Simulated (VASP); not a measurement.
Set up this calculation in VASP 6.6.1, as the native input.

* Task: relaxation of cell and atoms
* Functional: PBEsol
* Potentials or basis: VASP PAW PBE potentials, release 64 (Re)
* Cutoff: 600 eV
* k mesh: 20 × 20 × 12
* Occupations: fermi-dirac, width 0.1 eV
* Spin: no spin polarisation
* Target pressure: 15 GPa
* Dipole correction: no
* Further INCAR settings: ALGO = Normal; EDIFF = 1e-06; IBRION = 2; EDIFFG = -0.002; NSW = 100; ISIF = 3

The structure of Re lies in POSCAR:

```
Re
1.0
    2.7518561068      0.0000000000      0.0000000000
   -1.3759280534      2.3831772961      0.0000000000
    0.0000000000      0.0000000000      4.4397719340
Re
2
Direct
    0.3333333333      0.6666666667      0.2500000000
    0.6666666667      0.3333333333      0.7500000000
```

One way to write it, as run:

INCAR

```
SYSTEM = Re
ALGO = Normal ; EDIFF = 1E-6
EDIFFG = -0.002 ; ENCUT = 600
GGA = PS ; IBRION = 2
ISIF = 3 ; ISMEAR = -1
LASPH = .TRUE. ; LCHARG = .FALSE.
LREAL = .FALSE. ; LWAVE = .FALSE.
NELM = 100 ; NSW = 100
PREC = Accurate ; PSTRESS = 150.0
SIGMA = 0.1
```

KPOINTS

```
k-points
0
G
  20 20 12
  0 0 0
```

Potentials or basis: VASP PAW PBE potentials, release 64 (Re).

Command:

```console
$ cat potpaw_PBE.64/Re/POTCAR > POTCAR
$ mpirun -np 1 vasp_std > vasp.out
```

It gave:

```yaml
Relaxed_volume: 14.07 Å³/atom
Relaxed_cell: a = 2.721 Å, b = 2.721 Å, c = 4.389 Å, α = 90.00°, β = 90.00°, γ = 120.00°
Space_group_after_relaxing_to_0.1_Å: P6_3/mmc (No. 194)
Energy_change_on_relaxing_the_run_minimises_the_enthalpy: +22.5 meV/atom
Ionic_steps: 8
Pressure_after_relaxing: 15.0 GPa
Band_gap_on_the_k_mesh: zero (bands 7 and 8 overlap by 3.61 eV)
```

Caveat: the cell is relaxed towards a set pressure, so the run minimises the enthalpy, not the energy; the PAW data sets were made with another functional, which shifts forces and pressure a little; spin-orbit coupling is left out, which moves the levels of the heavy elements.

It took 4.9 min on 1 thread of Intel(R) Xeon(R) Platinum 8259CL CPU @ 2.50GHz (Skylake/Cascade Lake), with other jobs on the host, peak memory 0.26 GiB.
